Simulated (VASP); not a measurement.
# MnPt2 (P-3m1) in VASP: settings compared, part 3 of 3

VASP 6.6.1. The steps go on from the part before.

### 6 Single point, r2SCAN, collinear spin, ferromagnetic start

POSCAR

```
MnPt2
1.0
    2.8584044518      0.0000000000      0.0000000000
   -1.4292022259      2.4754508696      0.0000000000
    0.0000000000      0.0000000000      6.5325040000
Pt Mn
2 1
Direct
    0.6666666667      0.3333333333      0.3162060000
    0.3333333333      0.6666666667      0.6837940000
    0.0000000000      0.0000000000      0.0000000000
```

INCAR.step1

```
PREC     = Accurate       # precision mode
ENCUT    = 550            # plane-wave cutoff, eV
ISMEAR   = -1             # smearing method
SIGMA    = 0.1            # smearing width, eV
LREAL    = False          # projectors in reciprocal space
LASPH    = True           # aspherical terms in the spheres
NELM     = 200            # most SCF steps
ISPIN    = 2              # spin polarisation
MAGMOM   = 0 0 4          # initial moments
LMAXMIX  = 4              # l up to which the mixer works
NBANDS   = 28             # bands
GGA      = PE             # functional
ALGO     = Normal         # electronic algorithm
EDIFF    = 1E-5           # SCF threshold, eV
LWAVE    = True           # write WAVECAR
LCHARG   = False          # write CHGCAR
GGA_COMPAT= False
```

INCAR.step2

```
PREC     = Accurate       # precision mode
ENCUT    = 550            # plane-wave cutoff, eV
EDIFF    = 1E-6           # SCF threshold, eV
ISMEAR   = -1             # smearing method
SIGMA    = 0.1            # smearing width, eV
LREAL    = False          # projectors in reciprocal space
LASPH    = True           # aspherical terms in the spheres
NELM     = 200            # most SCF steps
ALGO     = Normal         # electronic algorithm
ISIF     = 2              # what is computed and relaxed
LWAVE    = False          # write WAVECAR
LCHARG   = True           # write CHGCAR
ISPIN    = 2              # spin polarisation
MAGMOM   = 0 0 4          # initial moments
LORBIT   = 11             # projections on sites
LMAXMIX  = 4              # l up to which the mixer works
METAGGA  = R2SCAN         # meta-GGA
LMIXTAU  = True         
LELF     = True           # ELF
LVHAR    = True         
NBANDS   = 28             # bands
ISTART   = 1            
GGA_COMPAT= False
```

KPOINTS

```
regular mesh
0
Gamma
  17 17 7
```

Potentials or basis: VASP PAW PBE potentials, release 64 (Pt, Mn_pv).

The run is started by

```
> cat potpaw_PBE.64/Pt/POTCAR potpaw_PBE.64/Mn_pv/POTCAR > POTCAR
> cp INCAR.step1 INCAR
> mpirun -np 1 vasp_std > vasp.out
> cp INCAR.step2 INCAR
> mpirun -np 1 vasp_std > vasp.out
```

OUTCAR:

```text
PREC = Accurate
   ENCUT = 550
   EDIFF = 1E-6
   ISMEAR = -1
   LREAL = False
   LASPH = True
   NELM = 200
   ISIF = 2
   ISPIN = 2
   LORBIT = 11
   METAGGA = R2SCAN
   ISTART = 1

 ion  position               nearest neighbor table
   1  0.667  0.333  0.316-   3 2.64   3 2.64   3 2.64   2 2.91   2 2.91   2 2.91
   2  0.333  0.667  0.684-   3 2.64   3 2.64   3 2.64   1 2.91   1 2.91   1 2.91
   3  0.000  0.000  0.000-   1 2.64   2 2.64   1 2.64   2 2.64   1 2.64   2 2.64

  LATTYP: Found a hexagonal cell.
 ALAT       =     2.8584044518
 C/A-ratio  =     2.2853672775

  Lattice vectors:

 A1 = (   2.8584044518,   0.0000000000,   0.0000000000)
 A2 = (  -1.4292022259,   2.4754508696,   0.0000000000)
 A3 = (   0.0000000000,   0.0000000000,   6.5325040000)

Analysis of symmetry for initial positions (statically):
=====================================================================
 Subroutine PRICEL returns:
 Original cell was already a primitive cell.

 Routine SETGRP: Setting up the symmetry group for a
 hexagonal supercell.

 Subroutine GETGRP returns: Found 12 space group operations
 (whereof 12 operations were pure point group operations)
 out of a pool of 24 trial point group operations.

The static configuration has the point symmetry D_3d.

Analysis of symmetry for dynamics (positions and initial velocities):
=====================================================================
 Subroutine PRICEL returns:
 Original cell was already a primitive cell.

 Routine SETGRP: Setting up the symmetry group for a
 hexagonal supercell.

 Subroutine GETGRP returns: Found 12 space group operations
 (whereof 12 operations were pure point group operations)
 out of a pool of 24 trial point group operations.

The dynamic configuration has the point symmetry D_3d.

Analysis of structural, dynamic, and magnetic symmetry:
=====================================================================
 Subroutine PRICEL returns:
 Original cell was already a primitive cell.

 Routine SETGRP: Setting up the symmetry group for a
 hexagonal supercell.

 Subroutine GETGRP returns: Found 12 space group operations
 (whereof 12 operations were pure point group operations)
 out of a pool of 24 trial point group operations.

The overall configuration has the point symmetry D_3d.

 Subroutine INISYM returns: Found 12 space group operations
 (whereof 12 operations are pure point group operations),
 and found     1 'primitive' translations

----------------------------------------------------------------------------------------

                                     Primitive cell

  volume of cell :      46.2230

  direct lattice vectors                    reciprocal lattice vectors
     2.858404452  0.000000000  0.000000000     0.349845523  0.201983407  0.000000000
    -1.429202226  2.475450870  0.000000000     0.000000000  0.403966814  0.000000000
     0.000000000  0.000000000  6.532504000     0.000000000  0.000000000  0.153080656

  length of vectors
     2.858404452  2.858404452  6.532504000     0.403966814  0.403966814  0.153080656

[... 66 lines left out ...]
   total plane-waves  NPLWV =  28800
   dimension x,y,z NGX =    24 NGY =   24 NGZ =   50
   dimension x,y,z NGXF=    48 NGYF=   48 NGZF=  100
   ions per type =               2   1
   NGX,Y,Z   is equivalent  to a cutoff of  13.96, 13.96, 12.72 a.u.
   NGXF,Y,Z  is equivalent  to a cutoff of  27.92, 27.92, 25.45 a.u.
 SYSTEM =  unknown system
   PREC   = accura    normal or accurate (medium, high low for compatibility)
   ISTART =      1    job   : 0-new  1-cont  2-samecut
   ICHARG =      0    charge: 1-file 2-atom 10-const
   ISPIN  =      2    spin polarized calculation?
   LNONCOLLINEAR =      F non collinear calculations
   LSORBIT =      F    spin-orbit coupling
   LASPH  =      T    aspherical Exc in radial PAW
   ENCUT  =  550.0 eV  40.42 Ry    6.36 a.u.   5.47  5.47 12.49*2*pi/ulx,y,z
   NELM   =    200;   NELMIN=  2; NELMDL=  0     # of ELM steps
   EDIFF  = 0.1E-05   stopping-criterion for ELM
   LREAL  =      F    real-space projection
[... 7 lines left out ...]
   TEBEG  =    0.0;   TEEND  =   0.0 temperature during run
   PSTRESS=    0.0 pullay stress
   NELECT =      33.0000    total number of electrons
   NUPDOWN=      -1.0000    fix difference up-down
   EMIN   =  10.00;   EMAX   =-10.00  energy-range for DOS
   EFERMI =   0.00;   METHOD = LEGACY
   ISMEAR =    -1;   SIGMA  =   0.10  broadening in eV -4-tet -1-fermi 0-gaus
   EFERMI_NEDOS =   21; number of points for ismear=-14 and -15
   IALGO  =     38    algorithm
   IMIX   =      4    mixing-type and parameters
     AMIX     =   0.40;   BMIX     =  1.00
     AMIX_MAG =   1.60;   BMIX_MAG =  1.00
  volume/ion in A,a.u.               =      15.41       103.98
  Fermi-wavevector in a.u.,A,eV,Ry     =   1.463166  2.764983 29.128095  2.140855
  Thomas-Fermi vector in A             =   2.579293
   LORBIT       =     11    0 simple, 1 ext, 2 COOP (PROOUT), +10 PAW based schemes
   METAGGA = R2SCAN    functional components
   LHFCALC =     F    Hartree Fock is set to
   AEXX    =    0.0000 exact exchange contribution
   IVDW    =     0    specifies the selected vdW correction
   LEPSILON=     F    determine dielectric tensor
   LRPA    =     F    only Hartree local field effects (RPA)
 spin polarized calculation
  energy-cutoff  :      550.00
  volume of cell :       46.22
 maximum number of plane-waves:      1393
 NGX is ok and might be reduce to    24

 number of electron      32.9999989 magnetization       4.8579475

 Free energy of the ion-electron system (eV)
  ---------------------------------------------------
  ext. energy  EPLUGINS =         0.00000000
  ---------------------------------------------------
  free energy    TOTEN  =      -119.08343523 eV

  energy without entropy =     -119.03575109  energy(sigma->0) =     -119.05959316

 E-fermi :   9.4736     XC(G=0): -13.8893

 val. band max:        9.4718337048   @ k =   0.2941   0.0588   0.1429
 cond. band min:       9.4775252665   @ k =   0.3529   0.0588   0.4286
 fundamental gap:      0.0056915617
 Fermi energy:         9.4736382122

 spin component 1

 k-point     1 :       0.0000    0.0000    0.0000
  band No.  band energies     occupation
      1     -42.9460      1.00000
      2     -42.9460      1.00000
      3     -42.9145      1.00000
      4      -0.1744      1.00000
      5       2.2023      1.00000
      6       3.1843      1.00000
[... 733 lines left out ...]
     27      23.3855      0.00000
     28      24.7281      0.00000

 [... further k-points ...]

 spin component 2

 k-point     1 :       0.0000    0.0000    0.0000
  band No.  band energies     occupation
      1     -37.2884      1.00000
      2     -37.2529      1.00000
      3     -37.2529      1.00000
      4      -0.0387      1.00000
      5       2.3254      1.00000
      6       4.1846      1.00000
[... 733 lines left out ...]
     27      24.3245      0.00000
     28      25.2732      0.00000

 [... further k-points ...]

------------------------ aborting loop because EDIFF is reached ----------------------------------------

  FORCE on cell =-STRESS in cart. coord.  units (eV):
  Direction    XX          YY          ZZ          XY          YZ          ZX
  --------------------------------------------------------------------------------------
  -------------------------------------------------------------------------------------
  Total       -0.6144489     -0.6144489     -0.2228941      0.0000000      0.0000000      0.0000000
  in kB      -21.2979934    -21.2979934     -7.7259432      0.0000000      0.0000000      0.0000000
  external PRESSURE =     -16.7739767 kB  Pullay stress =       0.0000000 kB

 VOLUME and BASIS-vectors are now :
 -----------------------------------------------------------------------------
  energy-cutoff  :      550.00
  volume of cell :       46.22
      direct lattice vectors                 reciprocal lattice vectors
     2.858404452  0.000000000  0.000000000     0.349845523  0.201983407  0.000000000
    -1.429202226  2.475450870  0.000000000     0.000000000  0.403966814  0.000000000
     0.000000000  0.000000000  6.532504000     0.000000000  0.000000000  0.153080656

 POSITION                                       TOTAL-FORCE (eV/Angst)
 -----------------------------------------------------------------------------------
      1.42920      0.82515      2.06562         0.000000     -0.000000      0.052412
     -0.00000      1.65030      4.46689        -0.000000      0.000000     -0.052412
      0.00000      0.00000      0.00000         0.000000      0.000000     -0.000000
 -----------------------------------------------------------------------------------
    total drift:                                0.000000     -0.000000     -0.000000

  FREE ENERGIE OF THE ION-ELECTRON SYSTEM (eV)
  ---------------------------------------------------
  free  energy   TOTEN  =      -119.0834352285 eV

  energy  without entropy=     -119.0357510878  energy(sigma->0) =     -119.05959316

 total charge

# of ion       s       p       d       tot
------------------------------------------
    1        0.653   0.526   8.075   9.254
    2        0.653   0.526   8.075   9.254
    3        0.342   6.267   4.934  11.543
--------------------------------------------------
tot          1.649   7.319  21.083  30.051

 magnetization (x)

# of ion       s       p       d       tot
------------------------------------------
    1       -0.022  -0.016   0.364   0.326
    2       -0.022  -0.016   0.364   0.326
    3        0.022   0.026   3.998   4.046
--------------------------------------------------
tot         -0.023  -0.005   4.727   4.699
```

It took 45 min on 1 thread of Oxide Virtual Turin-like, shared host; peak memory 0.5 GiB.

Results:

```
Free energy                                           : -119.0834 eV
Pressure                                              : -1.7 GPa
Largest force                                         : 0.052 eV/Å
Net moment                                            : 4.86 μB per cell
Site moments                                          : Pt +0.33; Mn +4.05 μB
Valence electrons inside the program's atomic spheres : Pt 9.25; Mn 11.54
```

Forces in eV/Å, atoms in the order of the input:
```
Pt   0.000  0.000  0.052
Pt   0.000  0.000 -0.052
Mn   0.000  0.000  0.000
```

Caveat: the PAW data sets were made with another functional, which shifts forces and pressure a little; spin-orbit coupling is left out, which moves the levels of the heavy elements.

### 7 Single point, r2SCANh, collinear spin, ferromagnetic start

POSCAR is that of step 6.

INCAR.step1

```
SYSTEM = MnPt2
ALGO     = Normal         ! electronic algorithm
EDIFF    = 1E-5           ! SCF threshold, eV
ENCUT    = 440            ! plane-wave cutoff, eV
GGA      = PE             ! functional
GGA_COMPAT= .False.      
ISIF     = 2              ! what is computed and relaxed
ISMEAR   = -1             ! smearing method
ISPIN    = 2              ! spin polarisation
KPAR     = 4            
LASPH    = .True.         ! aspherical terms in the spheres
LMAXMIX  = 4              ! l up to which the mixer works
LORBIT   = 11             ! projections on sites
LREAL    = .False.        ! projectors in reciprocal space
LWAVE    = .True.         ! write WAVECAR
MAGMOM   = 0 0 4          ! initial moments
NBANDS   = 28             ! bands
NELM     = 200            ! most SCF steps
PREC     = Accurate       ! precision mode
SIGMA    = 0.05           ! smearing width, eV
```

INCAR.step2

```
SYSTEM = MnPt2
AEXX     = 0.1            ! exact-exchange fraction
ALGO     = Normal         ! electronic algorithm
EDIFF    = 1E-6           ! SCF threshold, eV
ENCUT    = 440            ! plane-wave cutoff, eV
GGA_COMPAT= .False.      
ISIF     = 2              ! what is computed and relaxed
ISMEAR   = -1             ! smearing method
ISPIN    = 2              ! spin polarisation
ISTART   = 1            
KPAR     = 4            
LASPH    = .True.         ! aspherical terms in the spheres
LCHARG   = .True.         ! write CHGCAR
LHFCALC  = .True.         ! exact exchange
LMAXMIX  = 4              ! l up to which the mixer works
LMIXTAU  = .True.       
LORBIT   = 11             ! projections on sites
LREAL    = .False.        ! projectors in reciprocal space
LVHAR    = .True.       
LWAVE    = .False.        ! write WAVECAR
MAGMOM   = 0 0 4          ! initial moments
METAGGA  = R2SCAN         ! meta-GGA
NBANDS   = 28             ! bands
NELM     = 200            ! most SCF steps
PREC     = Accurate       ! precision mode
PRECFOCK = Normal       
SIGMA    = 0.05           ! smearing width, eV
```

KPOINTS

```
k-points
0
Gamma
  6 6 2
  0 0 0
```

The run is started by

```
> cat potpaw_PBE.64/Pt/POTCAR potpaw_PBE.64/Mn_pv/POTCAR > POTCAR
> cp INCAR.step1 INCAR
> mpirun -np 4 vasp_std > vasp.out
> cp INCAR.step2 INCAR
> mpirun -np 4 vasp_std > vasp.out
```

It took 58 min on 4 MPI ranks of Oxide Virtual Turin-like, shared host; peak memory 0.19 GiB.

The run converged. Its results:

| Property | Result |
| --- | --- |
| Free energy | -113.3950 eV |
| Pressure | -2.9 GPa |
| Largest force | 0.107 eV/Å |
| Net moment | 4.89 μB per cell |
| Site moments | Pt +0.30; Mn +4.16 μB |
| Valence electrons inside the program's atomic spheres | Pt 9.29; Mn 11.53 |

Forces in eV/Å, atoms in the order of the input:
```
Pt   0.000  0.000  0.107
Pt   0.000  0.000 -0.107
Mn   0.000  0.000  0.000
```

Stress tensor (GPa, compression positive):
```
-3.93  0.00  0.00
 0.00 -3.93  0.00
 0.00  0.00 -0.96
```

Levels at points of the mesh, in eV from the Fermi level:
Spin up:
```
           k point  band 16  band 17  band 18  band 19  band 20  band 21  band 22  band 23
(0.00, 0.00, 0.00)    -2.76    -2.76    -1.71    -1.71    -1.49    -1.49    11.06    11.97
(0.50, 0.00, 0.00)    -0.94    -0.51    -0.29     1.60     2.11     2.29     6.24     6.57
(0.00, 0.00, 0.50)    -3.07    -2.28    -2.28    -0.83    -0.83     0.57     6.63    15.60
(0.50, 0.00, 0.50)    -1.26    -0.75    -0.48    -0.41     1.97     3.03     5.43     9.31
```
Spin down:
```csv
k point,band 13,band 14,band 15,band 16,band 17,band 18
"(0.00, 0.00, 0.00)",-2.25,-2.25,-1.27,-1.27,2.28,3.01
"(0.50, 0.00, 0.00)",0.36,0.43,1.42,2.20,2.74,3.10
"(0.00, 0.00, 0.50)",-2.00,-1.68,-1.68,0.59,1.75,3.07
"(0.50, 0.00, 0.50)",-0.45,0.35,0.46,2.15,2.43,3.60
```

Caveat: the k points lie up to 0.48 Å⁻¹ apart; the PAW data sets were made with another functional, which shifts forces and pressure a little; spin-orbit coupling is left out, which moves the levels of the heavy elements.

### 8 The runs side by side

| level | k mesh | cutoff (eV) | smearing | grid for exact exchange (PRECFOCK) | share of exact exchange | gap on the mesh (eV) | pressure (GPa) | moment (μB) | largest force (eV/Å) |
| --- | --- | --- | --- | --- | --- | --- | --- | --- | --- |
| PBE | 11 × 11 × 4 | 520 | gaussian 0.013 eV | - | - | none | -0.4 | 4.63 | 0.04 |
| PBE | 11 × 11 × 4 | 520 | gaussian 0.014 eV | - | - | none | -0.4 | 4.63 | 0.04 |
| PBE | 11 × 11 × 4 | 520 | gaussian 0.015 eV | - | - | none | -0.4 | 4.63 | 0.04 |
| PBE | 11 × 11 × 4 | 520 | gaussian 0.016 eV | - | - | none | -0.4 | 4.63 | 0.04 |
| r2SCAN | 17 × 17 × 7 | 550 | fermi-dirac 0.1 eV | - | - | none | -1.7 | 4.86 | 0.05 |
| r2SCANh | 6 × 6 × 2 | 440 | fermi-dirac 0.05 eV | Normal | 0.1 | none | -2.9 | 4.89 | 0.11 |

Alike in all rows: task single point; potentials or basis VASP PAW PBE potentials, release 64 (Pt, Mn_pv); spin collinear, ferromagnetic start; cell as given.

Caveats: some runs use coarse meshes; spin-orbit coupling is left out, which moves the levels of the heavy elements; the PAW data sets were made with another functional, which shifts forces and pressure a little (at least some runs).

Total energies depend on the potentials used, so only differences within one code and one set of settings carry meaning.

The gap in the log of VASP goes by the Fermi energy; the results here count the filled bands.